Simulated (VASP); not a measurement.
Here is a VASP 6.6.1 calculation.

Contents of INCAR:

```
SYSTEM = Co
  ALGO = Fast
  EDIFF = 1E-7
  EDIFFG = -0.04
  ENCUT = 600
  GGA = PE
  IBRION = 2
  ISIF = 3
  ISMEAR = 0
  LASPH = .TRUE.
  LCHARG = .FALSE.
  LREAL = .FALSE.
  LWAVE = .FALSE.
  NELM = 60
  NSW = 90
  PREC = Accurate
  SIGMA = 0.1
```

Contents of KPOINTS:

```
k-points
0
G
  6 6 6
  0 0 0
```

Contents of POSCAR:

```
Co
1.0
    0.0000000000      2.3137151500      2.3137151500
    2.3137151500      0.0000000000      2.3137151500
    2.3137151500      2.3137151500      0.0000000000
Co
2
Direct
    0.5000000000      0.5000000000      0.5000000000
    0.7500000000      0.7500000000      0.7500000000
```

Potentials or basis: VASP PAW PBE potentials, release 64 (Co).

Run with:

```sh
$ cat potpaw_PBE.64/Co/POTCAR > POTCAR
$ mpirun -np 1 vasp_std > vasp.out
```

Estimate the relaxed cell.

a = 3.469 Å, b = 3.469 Å, c = 3.469 Å, α = 60.00°, β = 60.00°, γ = 60.00°.

Predict the space group after relaxing (to 0.05 Å).

Fd-3m (No. 227).

Estimate the relaxed volume.

14.75 Å³/atom.

Step by step:
```csv
step,energy change (eV),largest force (eV/Å),pressure (GPa),volume (Å³)
1,0.0000,0.0000,33.52,24.77
2,-0.0896,0.0000,-15.48,35.27
3,-0.4193,0.0000,-0.52,29.61
4,-0.4195,0.0000,-0.07,29.51
```

Caveat: the k points lie up to 0.37 Å⁻¹ apart in the final cell; the volume moved by over 15 % at a fixed basis, so the end points are rough; the run has no spin polarisation. Spin polarisation is off, so any magnetic state and its effect on volume and gap are missing.

Timing: the PBE cell relaxation behind this (2 atoms in its input) took 47 s (wall time) on one MPI rank of Intel Xeon 6975P-C (Granite Rapids). The host was shared, so the time is rough.
